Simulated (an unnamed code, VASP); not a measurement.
**One calculation of Al2Cu, two programs**

```xyz
3
Lattice="4.0267 0.0000 0.0000 0.0000 4.0267 0.0000 0.0000 0.0000 2.8086" Properties=species:S:1:pos:R:3 pbc="T T T"
Al    2.0134    0.0000    1.4043
Al    0.0000    2.0134    1.4043
Cu    0.0000    0.0000    0.0000
```

Change from the starting cell: strain -0.015 along x and y, -0.015 along z, atoms carried along.

Alike in both runs: task single point; functional r2SCAN; k mesh 12 × 12 × 16; occupations gaussian, width 0.15 eV; no spin polarisation.

|  | VASP | unnamed code |
| --- | --- | --- |
| version | VASP 6.6.1 | unnamed code |
| potentials or method | VASP PAW PBE potentials, release 64 (Al, Cu) | scalar-relativistic, plane waves, PAW |
| plane-wave cutoff (eV) | 520 | 500 |
| valence electrons in the cell | 17 | 25 |

The unnamed code gave:

| Item | Value |
| --- | --- |
| gap on the k mesh at the Fermi level (eV) | none |
| pressure (GPa) | 5.2 |
| traceless stress, the component that is largest in VASP (GPa) | -0.55 |

Problem. Which values does VASP return?

Solution. gap on the k mesh at the Fermi level (eV): none; pressure (GPa): 5.0; traceless stress, the component that is largest in VASP (GPa): -0.51.

VASP's potentials were made for PBE, not for r2SCAN. A gap of «none» marks a metal or a gap that the smearing closes. VASP's potentials hold 17 valence electrons a cell and the unnamed code's 25, so a difference there can come from the potentials and not from the codes.

Cost of the runs:

- unnamed code: 3.5 s of wall time on 2 threads of an AMD EPYC 9R45 (Zen 5), started by `dft run input.yaml --threads 2 --pin off --max-ram 5120MiB --backend cpu --events-out ev --progress --plain --runs-dir out`.

Each run was timed once on a shared host, so it is rough. A time includes anything else that the run computed. The unnamed code was a development build. These times show the scale of the cost.
